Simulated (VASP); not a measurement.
# SrSi53 (a cell with a defect) in VASP: further runs

The runs below take SrSi53 (a cell with a defect) through single point, relaxation of the atoms, with PBE.

All numbers are computed with VASP 6.6.1; they aren't measurements. Logs are shortened: lines on timing, memory, paths and dates and some standing lists are left out, and cuts for length are marked.

## Step 1: The cell of the first run

The cell holds a defect, 54 atoms: a = 11.513 Å, b = 11.513 Å, c = 11.513 Å, α = 60.00°, β = 60.00°, γ = 60.00°.

## Step 2: Single point, PBE

Input file INCAR:

```
SYSTEM = SrSi53
PREC     = Accurate       ! precision mode
ENCUT    = 520            ! plane-wave cutoff, eV
EDIFF    = 1E-6           ! SCF threshold, eV
ISMEAR   = -1             ! smearing method
SIGMA    = 0.01           ! smearing width, eV
LREAL    = Auto         
LASPH    = .TRUE.         ! aspherical terms in the spheres
NELM     = 100            ! most SCF steps
ALGO     = Normal         ! electronic algorithm
ISIF     = 2              ! what is computed and relaxed
LWAVE    = .FALSE.        ! write WAVECAR
LCHARG   = .FALSE.        ! write CHGCAR
GGA      = PE             ! functional
NELECT   = 224.0        
NBANDS   = 144            ! bands
LUSENCCL = .FALSE.
```

Input file KPOINTS:

```
Automatic mesh
0
G
  2 2 2
  0 0 0
```

Input file POSCAR:

```
SrSi53
1.0
    0.0000000000      8.1406800000      8.1406800000
    8.1406800000      0.0000000000      8.1406800000
    8.1406800000      8.1406800000      0.0000000000
Sr Si
1 53
Direct
    0.2500000000      0.2500000000      0.2500000000
    0.2527876337      0.2527876337      0.5836878911
    0.2527876337      0.2527876337      0.9107368416
    0.2527876337      0.5836878911      0.2527876337
    0.2496397304      0.5834534232      0.5834534232
    0.2527876337      0.5836878911      0.9107368416
    0.2527876337      0.9107368416      0.2527876337
    0.2527876337      0.9107368416      0.5836878911
    0.2500820106      0.9166393298      0.9166393298
    0.5836878911      0.2527876337      0.2527876337
    0.5834534232      0.2496397304      0.5834534232
    0.5836878911      0.2527876337      0.9107368416
    0.5834534232      0.5834534232      0.2496397304
    0.5834534232      0.5834534232      0.5834534232
    0.5842487511      0.5842487511      0.9157512489
    0.5836878911      0.9107368416      0.2527876337
    0.5842487511      0.9157512489      0.5842487511
    0.5842487511      0.9157512489      0.9157512489
    0.9107368416      0.2527876337      0.2527876337
    0.9107368416      0.2527876337      0.5836878911
    0.9166393298      0.2500820106      0.9166393298
    0.9107368416      0.5836878911      0.2527876337
    0.9157512489      0.5842487511      0.5842487511
    0.9157512489      0.5842487511      0.9157512489
    0.9166393298      0.9166393298      0.2500820106
    0.9157512489      0.9157512489      0.5842487511
    0.9166393298      0.9166393298      0.9166393298
    0.1439470621      0.1439470621      0.1439470621
    0.1439470621      0.1439470621      0.5681588136
    0.1673207928      0.1673207928      0.8326792072
    0.1439470621      0.5681588136      0.1439470621
    0.1652109595      0.5010159981      0.5010159981
    0.1652109595      0.5010159981      0.8327570444
    0.1673207928      0.8326792072      0.1673207928
    0.1652109595      0.8327570444      0.5010159981
    0.1673207928      0.8326792072      0.8326792072
    0.5681588136      0.1439470621      0.1439470621
    0.5010159981      0.1652109595      0.5010159981
    0.5010159981      0.1652109595      0.8327570444
    0.5010159981      0.5010159981      0.1652109595
    0.5000000000      0.5000000000      0.5000000000
    0.5010159981      0.5010159981      0.8327570444
    0.5010159981      0.8327570444      0.1652109595
    0.5010159981      0.8327570444      0.5010159981
    0.4985313824      0.8338228725      0.8338228725
    0.8326792072      0.1673207928      0.1673207928
    0.8327570444      0.1652109595      0.5010159981
    0.8326792072      0.1673207928      0.8326792072
    0.8327570444      0.5010159981      0.1652109595
    0.8327570444      0.5010159981      0.5010159981
    0.8338228725      0.4985313824      0.8338228725
    0.8326792072      0.8326792072      0.1673207928
    0.8338228725      0.8338228725      0.4985313824
    0.8338228725      0.8338228725      0.8338228725
```

Potentials or basis: VASP PAW PBE potentials, release 64 (Sr_sv, Si).

Started as:

```bash
> cat potpaw_PBE.64/Sr_sv/POTCAR potpaw_PBE.64/Si/POTCAR > POTCAR
> mpirun -np 1 vasp_std > vasp.out
```

OUTCAR:

```text
SYSTEM = SrSi53
   PREC = Accurate
   ENCUT = 520
   EDIFF = 1E-6
   ISMEAR = -1
   LREAL = Auto
   LASPH = .TRUE.
   NELM = 100
   ISIF = 2
   GGA = PE
   NELECT = 224.0

 ion  position               nearest neighbor table
   1  0.250  0.250  0.250-  29 2.99  31 2.99  37 2.99  28 2.99   7 3.87  19 3.87   3 3.87  20 3.87
                            22 3.87   8 3.87  12 3.87  16 3.87   6 3.87   4 3.87   2 3.87  10 3.87
   2  0.253  0.253  0.584-  29 2.28  32 2.33  38 2.33  30 2.34   1 3.87
   3  0.253  0.253  0.911-  28 2.28  33 2.33  39 2.33  30 2.34   1 3.87
   4  0.253  0.584  0.253-  31 2.28  32 2.33  40 2.33  34 2.34   1 3.87
   5  0.250  0.583  0.583-  32 2.34  33 2.34  35 2.34  41 2.35
   6  0.253  0.584  0.911-  31 2.28  42 2.33  33 2.33  36 2.34   1 3.87
   7  0.253  0.911  0.253-  28 2.28  35 2.33  43 2.33  34 2.34   1 3.87
   8  0.253  0.911  0.584-  29 2.28  35 2.33  44 2.33  36 2.34   1 3.87
   9  0.250  0.917  0.917-  45 2.34  34 2.36  36 2.36  30 2.36
  10  0.584  0.253  0.253-  37 2.28  38 2.33  40 2.33  46 2.34   1 3.87
  11  0.583  0.250  0.583-  38 2.34  39 2.34  47 2.34  41 2.35
  12  0.584  0.253  0.911-  37 2.28  42 2.33  39 2.33  48 2.34   1 3.87
  13  0.583  0.583  0.250-  40 2.34  43 2.34  49 2.34  41 2.35
  14  0.583  0.583  0.583-  42 2.34  44 2.34  50 2.34  41 2.35
  15  0.584  0.584  0.916-  42 2.34  40 2.34  45 2.35  51 2.35
  16  0.584  0.911  0.253-  37 2.28  44 2.33  43 2.33  52 2.34   1 3.87
  17  0.584  0.916  0.584-  44 2.34  38 2.34  45 2.35  53 2.35
  18  0.584  0.916  0.916-  39 2.34  43 2.34  54 2.35  45 2.35
[... 34 lines left out ...]
  53  0.834  0.834  0.499-  25 2.34  23 2.35  17 2.35  26 2.35
  54  0.834  0.834  0.834-  27 2.34  24 2.35  26 2.35  18 2.35

  LATTYP: Found a face centered cubic cell.
 ALAT       =    16.2813600000

  Lattice vectors:

 A1 = (   0.0000000000,   8.1406800000,   8.1406800000)
 A2 = (   8.1406800000,   0.0000000000,   8.1406800000)
 A3 = (   8.1406800000,   8.1406800000,   0.0000000000)

Analysis of symmetry for initial positions (statically):
=====================================================================
 Subroutine PRICEL returns:
 Original cell was already a primitive cell.

 Routine SETGRP: Setting up the symmetry group for a
 face centered cubic supercell.

 Subroutine GETGRP returns: Found 24 space group operations
 (whereof 24 operations were pure point group operations)
 out of a pool of 48 trial point group operations.

The static configuration has the point symmetry T_d .

[... 197 lines left out ...]
   NSW    =      0    number of steps for IOM
   IBRION =     -1    ionic relax: 0-MD 1-quasi-New 2-CG
   NFREE  =      0    steps in history (QN), initial steepest desc. (CG)
   ISIF   =      2    stress and relaxation
   ISYM   =      2    0-nonsym 1-usesym 2-fastsym
   POTIM  = 0.5000    time-step for ionic-motion
   TEBEG  =    0.0;   TEEND  =   0.0 temperature during run
   PSTRESS=    0.0 pullay stress
   NELECT =     224.0000    total number of electrons
   NUPDOWN=      -1.0000    fix difference up-down
   EMIN   =  10.00;   EMAX   =-10.00  energy-range for DOS
   EFERMI =   0.00;   METHOD = LEGACY
   ISMEAR =    -1;   SIGMA  =   0.01  broadening in eV -4-tet -1-fermi 0-gaus
   EFERMI_NEDOS =   21; number of points for ismear=-14 and -15
   IALGO  =     38    algorithm
   IMIX   =      4    mixing-type and parameters
     AMIX     =   0.40;   BMIX     =  1.00
     AMIX_MAG =   1.60;   BMIX_MAG =  1.00
  volume/ion in A,a.u.               =      19.98       134.84
  Fermi-wavevector in a.u.,A,eV,Ry     =   0.969364  1.831832 12.784936  0.939666
  Thomas-Fermi vector in A             =   2.099410
   LORBIT       =      0    0 simple, 1 ext, 2 COOP (PROOUT), +10 PAW based schemes
   GGA     = PE    functional components
   LHFCALC =     F    Hartree Fock is set to
   AEXX    =    0.0000 exact exchange contribution
   IVDW    =     0    specifies the selected vdW correction
   LEPSILON=     F    determine dielectric tensor
   LRPA    =     F    only Hartree local field effects (RPA)
 non-spin polarized calculation
  energy-cutoff  :      520.00
  volume of cell :     1078.98
 maximum number of plane-waves:     29123
 NGX is ok and might be reduce to    90

 number of electron     224.0000004 magnetization

 Free energy of the ion-electron system (eV)
  ---------------------------------------------------
  ext. energy  EPLUGINS =         0.00000000
  ---------------------------------------------------
  free energy    TOTEN  =      -271.91622416 eV

  energy without entropy =     -271.91325547  energy(sigma->0) =     -271.91473982

 E-fermi :   6.6447     XC(G=0):  -9.5060

 val. band max:        6.6283046764   @ k =   0.0000   0.0000   0.0000
 cond. band min:       6.6805998370   @ k =   0.5000   0.5000   0.0000
 fundamental gap:      0.0522951606
 Fermi energy:         6.6447467803

 k-point     1 :       0.0000    0.0000    0.0000
  band No.  band energies     occupation
      1     -29.3193      2.00000
      2     -11.4180      2.00000
      3     -11.4180      2.00000
      4     -11.4180      2.00000
      5      -6.2029      2.00000
      6      -4.9152      2.00000
[... 370 lines left out ...]
    123       7.8299      0.00000
    124       8.2054      0.00000
 [bands above 124 left out]

------------------------ aborting loop because EDIFF is reached ----------------------------------------

  FORCE on cell =-STRESS in cart. coord.  units (eV):
  Direction    XX          YY          ZZ          XY          YZ          ZX
  --------------------------------------------------------------------------------------
  -------------------------------------------------------------------------------------
  Total       41.6641016     41.6641016     41.6641016      0.0000000      0.0000000      0.0000000
  in kB       61.8672138     61.8672138     61.8672138      0.0000000      0.0000000      0.0000000
  external PRESSURE =      61.8672138 kB  Pullay stress =       0.0000000 kB

 VOLUME and BASIS-vectors are now :
 -----------------------------------------------------------------------------
  energy-cutoff  :      520.00
  volume of cell :     1078.98
      direct lattice vectors                 reciprocal lattice vectors
     0.000000000  8.140680000  8.140680000    -0.061419931  0.061419931  0.061419931
     8.140680000  0.000000000  8.140680000     0.061419931 -0.061419931  0.061419931
     8.140680000  8.140680000  0.000000000     0.061419931  0.061419931 -0.061419931

 POSITION                                       TOTAL-FORCE (eV/Angst)
 -----------------------------------------------------------------------------------
      4.07034      4.07034      4.07034         0.000000     -0.000000     -0.000000
      6.80948      6.80948      4.11573         0.001463      0.001463      0.006818
      9.47188      9.47188      4.11573        -0.001463     -0.001463      0.006818
      6.80948      4.11573      6.80948         0.001463      0.006818      0.001463
      9.49942      6.78194      6.78194         0.000192     -0.000192     -0.000192
     12.16563      9.47188      6.80948        -0.006818     -0.001463      0.001463
[... 46 lines left out ...]
     10.84627     10.84627     13.57577         0.003867      0.003867     -0.003867
     13.57577     13.57577     13.57577        -0.003867     -0.003867     -0.003867
 -----------------------------------------------------------------------------------
    total drift:                               -0.000000     -0.000000     -0.000000

  FREE ENERGIE OF THE ION-ELECTRON SYSTEM (eV)
  ---------------------------------------------------
  free  energy   TOTEN  =      -271.9162241576 eV

  energy  without entropy=     -271.9132554733  energy(sigma->0) =     -271.91473982
```

It took 74 s on 1 × NVIDIA H100 80GB with 1 thread of Intel Xeon 8481C, shared host; peak memory 1.8 GiB.

Results:

```
Free energy   : -271.9162 eV
Largest force : 0.030 eV/Å
```

Forces on the atoms (eV/Å):
```
Sr   0.000  0.000  0.000
Si   0.001  0.001  0.007
Si  -0.001 -0.001  0.007
Si   0.001  0.007  0.001
Si   0.000  0.000  0.000
Si  -0.007 -0.001  0.001
Si  -0.001  0.007 -0.001
Si  -0.007  0.001 -0.001
Si   0.013 -0.013 -0.013
Si   0.007  0.001  0.001
Si   0.000  0.000  0.000
Si  -0.001 -0.007  0.001
Si   0.000  0.000  0.000
Si   0.000  0.000  0.000
Si   0.000  0.000  0.006
Si  -0.001  0.001 -0.007
Si   0.000  0.006  0.000
Si  -0.006  0.000  0.000
Si   0.007 -0.001 -0.001
Si   0.001 -0.007 -0.001
Si  -0.013  0.013 -0.013
Si   0.001 -0.001 -0.007
Si   0.006  0.000  0.000
Si   0.000 -0.006  0.000
Si  -0.013 -0.013  0.013
Si   0.000  0.000 -0.006
Si   0.013  0.013  0.013
Si  -0.017 -0.017 -0.017
Si   0.017  0.017 -0.017
Si   0.000  0.000 -0.011
Si   0.017 -0.017  0.017
Si  -0.007  0.005  0.005
Si  -0.005  0.007  0.005
Si   0.000 -0.011  0.000
Si  -0.005  0.005  0.007
Si   0.011  0.000  0.000
Si  -0.017  0.017  0.017
Si   0.005 -0.007  0.005
Si   0.007 -0.005  0.005
Si   0.005  0.005 -0.007
Si   0.000  0.000  0.000
Si  -0.005 -0.005 -0.007
Si   0.007  0.005 -0.005
Si  -0.005 -0.007 -0.005
Si  -0.004  0.004  0.004
Si  -0.011  0.000  0.000
Si   0.005 -0.005  0.007
Si   0.000  0.011  0.000
Si   0.005  0.007 -0.005
Si  -0.007 -0.005 -0.005
Si   0.004 -0.004  0.004
Si   0.000  0.000  0.011
Si   0.004  0.004 -0.004
Si  -0.004 -0.004 -0.004
```

Levels at points of the mesh, in eV from the Fermi level:
| k point | band 108 | band 109 | band 110 | band 111 | band 112 | band 113 | band 114 | band 115 | band 116 | band 117 |
| --- | --- | --- | --- | --- | --- | --- | --- | --- | --- | --- |
| (0.00, 0.00, 0.00) | -1.20 | -1.20 | -0.47 | -0.47 | -0.47 | -0.18 | -0.18 | -0.02 | 0.20 | 0.20 |
| (0.50, 0.00, 0.00) | -1.33 | -1.33 | -0.75 | -0.23 | -0.23 | 0.13 | 0.13 | 0.18 | 0.38 | 0.59 |
| (0.50, 0.50, 0.00) | -1.27 | -1.19 | -0.93 | -0.25 | 0.04 | 0.04 | 0.16 | 0.78 | 0.88 | 1.09 |

Caveat: the cell carries a net charge on a neutralising background, which shifts energy and pressure; the cell is charged against a uniform background, so pressure and absolute levels hang on convention.

(Continued in part 2 of 2.)
